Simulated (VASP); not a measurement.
# V2Br (P6/mmm) in VASP: notebook

V2Br is run at these levels: PBE; tasks: single point.

Program: VASP 6.6.1. These are calculated values, not measurements. Logs are shortened: lines on timing, memory, paths and dates and some standing lists are left out, and cuts for length are marked.

## Step 1: The cell of the first run

It takes space group P6/mmm (No. 191, hexagonal). Conventional cell: a = 4.373 Å, b = 4.373 Å, c = 2.935 Å, α = 90.00°, β = 90.00°, γ = 120.00°. Within 3.3 Å of V (site symmetry -6m2) lie 5 V at 2.52 to 2.93 Å and 6 Br at 2.92 Å. Within 3.8 Å of Br (site symmetry 6/mmm) lie 12 V at 2.92 Å and 2 Br at 2.93 Å.

## Step 2: Single point, PBE

Input file INCAR:

```
SYSTEM = V2Br
  PREC = Accurate
  ENCUT = 520
  EDIFF = 1E-6
  ISMEAR = 0
  SIGMA = 0.1
  LREAL = .False.
  LASPH = .True.
  NELM = 80
  ALGO = Normal
  ISIF = 2
  LWAVE = .False.
  LCHARG = .True.
  GGA = PE
  LELF = .True.
  LVHAR = .True.
  NBANDS = 24
```

Input file KPOINTS:

```
regular mesh
0
Gamma
  6 6 4
  0 0 0
```

Input file POSCAR:

```
V2Br
1.0
    4.3726619035      0.0000000000      0.0000000000
   -2.1863309518      3.7868362906      0.0000000000
    0.0000000000      0.0000000000      2.9347906963
V Br
2 1
Direct
    0.3333333333      0.6666666667      0.5000000000
    0.6666666667      0.3333333333      0.5000000000
    0.0000000000      0.0000000000      0.0000000000
```

Potentials or basis: VASP PAW PBE potentials, release 64 (V_sv, Br).

Run with:

```sh
$ cat potpaw_PBE.64/V_sv/POTCAR potpaw_PBE.64/Br/POTCAR > POTCAR
$ mpirun -np 1 vasp_std > vasp.out
```

OUTCAR:

```text
SYSTEM = V2Br
   PREC = Accurate
   ENCUT = 520
   EDIFF = 1E-6
   ISMEAR = 0
   LREAL = .False.
   LASPH = .True.
   NELM = 80
   ISIF = 2
   GGA = PE

 ion  position               nearest neighbor table
   1  0.333  0.667  0.500-   2 2.52   2 2.52   2 2.52
   2  0.667  0.333  0.500-   1 2.52   1 2.52   1 2.52
   3  0.000  0.000  0.000-

  LATTYP: Found a hexagonal cell.
 ALAT       =     4.3726619035
 C/A-ratio  =     0.6711679890

  Lattice vectors:

 A1 = (   4.3726619035,   0.0000000000,   0.0000000000)
 A2 = (  -2.1863309518,   3.7868362906,   0.0000000000)
 A3 = (   0.0000000000,   0.0000000000,   2.9347906963)

Analysis of symmetry for initial positions (statically):
=====================================================================
 Subroutine PRICEL returns:
 Original cell was already a primitive cell.

 Routine SETGRP: Setting up the symmetry group for a
 hexagonal supercell.

 Subroutine GETGRP returns: Found 24 space group operations
 (whereof 24 operations were pure point group operations)
 out of a pool of 24 trial point group operations.

The static configuration has the point symmetry D_6h.

Analysis of symmetry for dynamics (positions and initial velocities):
=====================================================================
 Subroutine PRICEL returns:
 Original cell was already a primitive cell.

 Routine SETGRP: Setting up the symmetry group for a
 hexagonal supercell.

 Subroutine GETGRP returns: Found 24 space group operations
 (whereof 24 operations were pure point group operations)
 out of a pool of 24 trial point group operations.

The dynamic configuration has the point symmetry D_6h.

 Subroutine INISYM returns: Found 24 space group operations
 (whereof 24 operations are pure point group operations),
 and found     1 'primitive' translations

----------------------------------------------------------------------------------------

                                     Primitive cell

  volume of cell :      48.5959

  direct lattice vectors                    reciprocal lattice vectors
     4.372661904  0.000000000  0.000000000     0.228693648  0.132036339  0.000000000
    -2.186330952  3.786836291  0.000000000     0.000000000  0.264072678  0.000000000
     0.000000000  0.000000000  2.934790696     0.000000000  0.000000000  0.340739802

  length of vectors
     4.372661904  4.372661904  2.934790696     0.264072678  0.264072678  0.340739802

  position of ions in fractional coordinates (direct lattice)
     0.333333333  0.666666667  0.500000000
     0.666666667  0.333333333  0.500000000
     0.000000000  0.000000000  0.000000000

  ion indices of the primitive-cell ions
   primitive index   ion index
                 1           1
                 2           2
                 3           3

----------------------------------------------------------------------------------------

 KPOINTS: regular mesh

Automatic generation of k-mesh.
 Grid dimensions read from file:
 generate k-points for:    6    6    4

 Generating k-lattice:

  Cartesian coordinates                     Fractional coordinates (reciprocal lattice)
     0.038115608  0.022006056  0.000000000     0.166666667  0.000000000  0.000000000
     0.000000000  0.044012113  0.000000000     0.000000000  0.166666667  0.000000000
     0.000000000  0.000000000  0.085184950     0.000000000  0.000000000  0.250000000

  Length of vectors
     0.044012113  0.044012113  0.085184950

  Shift w.r.t. Gamma in fractional coordinates (k-lattice)
     0.000000000  0.000000000  0.000000000

 Subroutine IBZKPT returns following result:
 ===========================================

 Found     21 irreducible k-points:

 Following reciprocal coordinates:
            Coordinates               Weight
  0.000000  0.000000  0.000000      1.000000
  0.166667 -0.000000  0.000000      6.000000
  0.333333 -0.000000  0.000000      6.000000
  0.500000 -0.000000  0.000000      3.000000
  0.166667  0.166667  0.000000      6.000000
  0.333333  0.166667  0.000000     12.000000
[... 13 lines left out ...]
  0.333333  0.166667  0.500000     12.000000
  0.333333  0.333333  0.500000      2.000000
   k-points           NKPTS =     21   k-points in BZ     NKDIM =     21   number of bands    NBANDS=     24
   number of dos      NEDOS =    301   number of ions     NIONS =      3
   total plane-waves  NPLWV =  31104
   dimension x,y,z NGX =    36 NGY =   36 NGZ =   24
   dimension x,y,z NGXF=    72 NGYF=   72 NGZF=   48
   ions per type =               2   1
   NGX,Y,Z   is equivalent  to a cutoff of  13.69, 13.69, 13.60 a.u.
   NGXF,Y,Z  is equivalent  to a cutoff of  27.37, 27.37, 27.19 a.u.
 SYSTEM =  V2Br
   PREC   = accura    normal or accurate (medium, high low for compatibility)
   ISTART =      0    job   : 0-new  1-cont  2-samecut
   ICHARG =      2    charge: 1-file 2-atom 10-const
   ISPIN  =      1    spin polarized calculation?
   LNONCOLLINEAR =      F non collinear calculations
   LSORBIT =      F    spin-orbit coupling
   LASPH  =      T    aspherical Exc in radial PAW
   ENCUT  =  520.0 eV  38.22 Ry    6.18 a.u.   8.13  8.13  5.46*2*pi/ulx,y,z
   NELM   =     80;   NELMIN=  2; NELMDL= -5     # of ELM steps
   EDIFF  = 0.1E-05   stopping-criterion for ELM
   LREAL  =      F    real-space projection
   EDIFFG = 0.1E-04   stopping-criterion for IOM
   NSW    =      0    number of steps for IOM
   IBRION =     -1    ionic relax: 0-MD 1-quasi-New 2-CG
   NFREE  =      0    steps in history (QN), initial steepest desc. (CG)
   ISIF   =      2    stress and relaxation
   ISYM   =      2    0-nonsym 1-usesym 2-fastsym
   POTIM  = 0.5000    time-step for ionic-motion
   TEBEG  =    0.0;   TEEND  =   0.0 temperature during run
   PSTRESS=    0.0 pullay stress
   NELECT =      33.0000    total number of electrons
   NUPDOWN=      -1.0000    fix difference up-down
   EMIN   =  10.00;   EMAX   =-10.00  energy-range for DOS
   EFERMI =   0.00;   METHOD = LEGACY
   ISMEAR =     0;   SIGMA  =   0.10  broadening in eV -4-tet -1-fermi 0-gaus
   EFERMI_NEDOS =   21; number of points for ismear=-14 and -15
   IALGO  =     38    algorithm
   IMIX   =      4    mixing-type and parameters
     AMIX     =   0.40;   BMIX     =  1.00
     AMIX_MAG =   1.60;   BMIX_MAG =  1.00
  volume/ion in A,a.u.               =      16.20       109.31
  Fermi-wavevector in a.u.,A,eV,Ry     =   1.438952  2.719225 28.171988  2.070583
  Thomas-Fermi vector in A             =   2.557862
   LORBIT       =      0    0 simple, 1 ext, 2 COOP (PROOUT), +10 PAW based schemes
   GGA     = PE    functional components
   LHFCALC =     F    Hartree Fock is set to
   AEXX    =    0.0000 exact exchange contribution
   IVDW    =     0    specifies the selected vdW correction
   LEPSILON=     F    determine dielectric tensor
   LRPA    =     F    only Hartree local field effects (RPA)
 non-spin polarized calculation
 Gauss-broadening in eV      SIGMA  =   0.10
  energy-cutoff  :      520.00
  volume of cell :       48.60
 maximum number of plane-waves:      1330
 NGX is ok and might be reduce to    36
   NGX = 17   NGY = 17   NGZ = 11

 number of electron      33.0000002 magnetization

 Free energy of the ion-electron system (eV)
  ---------------------------------------------------
  ext. energy  EPLUGINS =         0.00000000
  ---------------------------------------------------
  free energy    TOTEN  =       -16.65379783 eV

  energy without entropy =      -16.62482469  energy(sigma->0) =      -16.63931126

 E-fermi :   9.0101     XC(G=0): -11.7830

 val. band max:        8.9829620578   @ k =   0.3333   0.1667   0.2500
 cond. band min:       9.0144914108   @ k =   0.1667   0.1667   0.2500
 fundamental gap:      0.0315293531
 Fermi energy:         9.0101233124

 k-point     1 :       0.0000    0.0000    0.0000
  band No.  band energies     occupation
      1     -55.1688      2.00000
      2     -54.9956      2.00000
      3     -29.1846      2.00000
      4     -29.1846      2.00000
      5     -29.0309      2.00000
      6     -28.9079      2.00000
[... 16 lines left out ...]
     23      10.9090      0.00000
     24      12.4996      0.00000

 k-point     2 :       0.1667   -0.0000    0.0000
  band No.  band energies     occupation
      1     -55.1587      2.00000
      2     -55.0060      2.00000
      3     -29.1975      2.00000
      4     -29.1607      2.00000
      5     -29.0237      2.00000
      6     -28.9152      2.00000
[... 16 lines left out ...]
     23      10.8666      0.00000
     24      12.8853      0.00000

 k-point     3 :       0.3333   -0.0000    0.0000
  band No.  band energies     occupation
      1     -55.1325      2.00000
      2     -55.0325      2.00000
      3     -29.2213      2.00000
      4     -29.1034      2.00000
      5     -29.0049      2.00000
      6     -28.9339      2.00000
[... 16 lines left out ...]
     23      10.9563      0.00000
     24      13.3334      0.00000

 k-point     4 :       0.5000   -0.0000    0.0000
  band No.  band energies     occupation
      1     -55.1115      2.00000
      2     -55.0538      2.00000
      3     -29.2326      2.00000
      4     -29.0659      2.00000
      5     -28.9899      2.00000
      6     -28.9489      2.00000
[... 16 lines left out ...]
     23      11.0265      0.00000
     24      13.7410      0.00000

 k-point     5 :       0.1667    0.1667    0.0000
  band No.  band energies     occupation
      1     -55.1402      2.00000
      2     -55.0248      2.00000
      3     -29.2207      2.00000
      4     -29.1116      2.00000
      5     -29.0104      2.00000
      6     -28.9284      2.00000
[... 370 lines left out ...]
 k-point    19 :       0.1667    0.1667    0.5000
  band No.  band energies     occupation
      1     -55.1193      2.00000
      2     -55.0054      2.00000
      3     -29.2180      2.00000
      4     -29.1932      2.00000
      5     -29.1145      2.00000
      6     -29.0865      2.00000
[... 16 lines left out ...]
     23      12.9502      0.00000
     24      13.1355      0.00000

 k-point    20 :       0.3333    0.1667    0.5000
  band No.  band energies     occupation
      1     -55.0910      2.00000
      2     -55.0340      2.00000
      3     -29.2152      2.00000
      4     -29.1919      2.00000
      5     -29.1402      2.00000
      6     -29.0130      2.00000
[... 16 lines left out ...]
     23      12.4898      0.00000
     24      12.7707      0.00000

 k-point    21 :       0.3333    0.3333    0.5000
  band No.  band energies     occupation
      1     -55.0625      2.00000
      2     -55.0625      2.00000
      3     -29.2292      2.00000
      4     -29.1660      2.00000
      5     -29.1660      2.00000
      6     -28.9065      2.00000
[... 16 lines left out ...]
     23      12.5244      0.00000
     24      12.5244      0.00000

------------------------ aborting loop because EDIFF is reached ----------------------------------------

  FORCE on cell =-STRESS in cart. coord.  units (eV):
  Direction    XX          YY          ZZ          XY          YZ          ZX
  --------------------------------------------------------------------------------------
  -------------------------------------------------------------------------------------
  Total        0.0411188      0.0411188      0.0379890     -0.0000000     -0.0000000      0.0000000
  in kB        1.3556626      1.3556626      1.2524737     -0.0000000     -0.0000000      0.0000000
  external PRESSURE =       1.3212663 kB  Pullay stress =       0.0000000 kB

 VOLUME and BASIS-vectors are now :
 -----------------------------------------------------------------------------
  energy-cutoff  :      520.00
  volume of cell :       48.60
      direct lattice vectors                 reciprocal lattice vectors
     4.372661904  0.000000000  0.000000000     0.228693648  0.132036339  0.000000000
    -2.186330952  3.786836291  0.000000000     0.000000000  0.264072678  0.000000000
     0.000000000  0.000000000  2.934790696     0.000000000  0.000000000  0.340739802

 POSITION                                       TOTAL-FORCE (eV/Angst)
 -----------------------------------------------------------------------------------
     -0.00000      2.52456      1.46740        -0.000000      0.000000      0.000000
      2.18633      1.26228      1.46740         0.000000      0.000000     -0.000000
      0.00000      0.00000      0.00000         0.000000      0.000000     -0.000000
 -----------------------------------------------------------------------------------
    total drift:                                0.000000      0.000000     -0.000000

  FREE ENERGIE OF THE ION-ELECTRON SYSTEM (eV)
  ---------------------------------------------------
  free  energy   TOTEN  =       -16.6537978289 eV

  energy  without entropy=      -16.6248246898  energy(sigma->0) =      -16.63931126
```

Run time: 26 s. Hardware: 1 thread of Intel Xeon 8259CL, shared host; peak memory 0.18 GiB.

What came out:

```
Free energy            : -16.6538 eV
Pressure               : 0.1 GPa
Band gap on the k mesh : zero (an odd number of electrons rules out a gap without spin polarisation)
```

Caveat: the k points lie up to 0.54 Å⁻¹ apart, too coarse for converged energies and pressures of a metal; the run has no spin polarisation.

## Step 3: Single point, PBE

This run uses another cell than the first one, of 16.15 Å³/atom.

Input file INCAR:

```
ALGO = Normal
EDIFF = 1E-6
ENCUT = 520
GGA = PE
ISIF = 2
ISMEAR = 0
LASPH = True
LCHARG = False
LREAL = False
LWAVE = False
NBANDS = 24
NELM = 80
PREC = Accurate
SIGMA = 0.1
```

Input file KPOINTS:

```
k-points
0
Gamma
  6 6 6
```

Input file POSCAR:

```
V2Br
1.0
    4.3742101924      0.0000000000      0.0000000000
   -2.1871050962      3.7881771481      0.0000000000
    0.0000000000      0.0000000000      2.9246894273
V Br
2 1
Direct
    0.3333333333      0.6666666667      0.5000000000
    0.6666666667      0.3333333333      0.5000000000
    0.0000000000      0.0000000000      0.0000000000
```

Potentials or basis: VASP PAW PBE potentials, release 64 (V_sv, Br).

Run with:

```sh
$ cat potpaw_PBE.64/V_sv/POTCAR potpaw_PBE.64/Br/POTCAR > POTCAR
$ mpirun -np 1 vasp_std > vasp.out
```

OUTCAR:

```text
EDIFF = 1E-6
   ENCUT = 520
   GGA = PE
   ISIF = 2
   ISMEAR = 0
   LASPH = True
   LREAL = False
   NELM = 80
   PREC = Accurate

 ion  position               nearest neighbor table
   1  0.333  0.667  0.500-   2 2.53   2 2.53   2 2.53
   2  0.667  0.333  0.500-   1 2.53   1 2.53   1 2.53
   3  0.000  0.000  0.000-

  LATTYP: Found a hexagonal cell.
 ALAT       =     4.3742101924
 C/A-ratio  =     0.6686211450

  Lattice vectors:
[... 192 lines left out ...]
      2     -54.9621      2.00000
      3     -29.1581      2.00000
      4     -29.1581      2.00000
      5     -28.9780      2.00000
      6     -28.8555      2.00000
[... 637 lines left out ...]
     23      13.0213      0.00000
     24      13.1433      0.00000

 [... further k-points ...]
[... 5 lines left out ...]
  --------------------------------------------------------------------------------------
  -------------------------------------------------------------------------------------
  Total        0.0329592      0.0329592      0.0206318      0.0000000      0.0000000     -0.0000000
  in kB        1.0896260      1.0896260      0.6820849      0.0000000      0.0000000     -0.0000000
  external PRESSURE =       0.9537790 kB  Pullay stress =       0.0000000 kB

 VOLUME and BASIS-vectors are now :
 -----------------------------------------------------------------------------
  energy-cutoff  :      520.00
  volume of cell :       48.46
      direct lattice vectors                 reciprocal lattice vectors
     4.374210192  0.000000000  0.000000000     0.228612699  0.131989604  0.000000000
    -2.187105096  3.788177148  0.000000000     0.000000000  0.263979207  0.000000000
     0.000000000  0.000000000  2.924689427     0.000000000  0.000000000  0.341916646

 POSITION                                       TOTAL-FORCE (eV/Angst)
 -----------------------------------------------------------------------------------
     -0.00000      2.52545      1.46234        -0.000000      0.000000      0.000000
      2.18711      1.26273      1.46234         0.000000     -0.000000     -0.000000
      0.00000      0.00000      0.00000         0.000000      0.000000     -0.000000
 -----------------------------------------------------------------------------------
    total drift:                                0.000000      0.000000     -0.000000

  FREE ENERGIE OF THE ION-ELECTRON SYSTEM (eV)
  ---------------------------------------------------
  free  energy   TOTEN  =       -16.7032438398 eV

  energy  without entropy=      -16.6873201221  energy(sigma->0) =      -16.69528198
```

stdout:

```text
POSCAR found type information on POSCAR V Br
 POSCAR found :  2 types and       3 ions
 scaLAPACK will be used
 LDA part: xc-table for (Slater+PW92), standard interpolation
 POSCAR, INCAR and KPOINTS ok, starting setup
 FFT: planning ... GRIDC
 FFT: planning ... GRID_SOFT
 FFT: planning ... GRID
 WAVECAR not read
 entering main loop
```

Run time: 27 s. Hardware: 1 thread of Intel Xeon 8259CL, shared host; peak memory 0.19 GiB.

What came out:

* Free energy: -16.7032 eV
* Pressure: 0.1 GPa
* Band gap on the k mesh: zero (an odd number of electrons rules out a gap without spin polarisation)

Caveat: the run has no spin polarisation.

The gap in the log of VASP goes by the Fermi energy; the results here count the filled bands.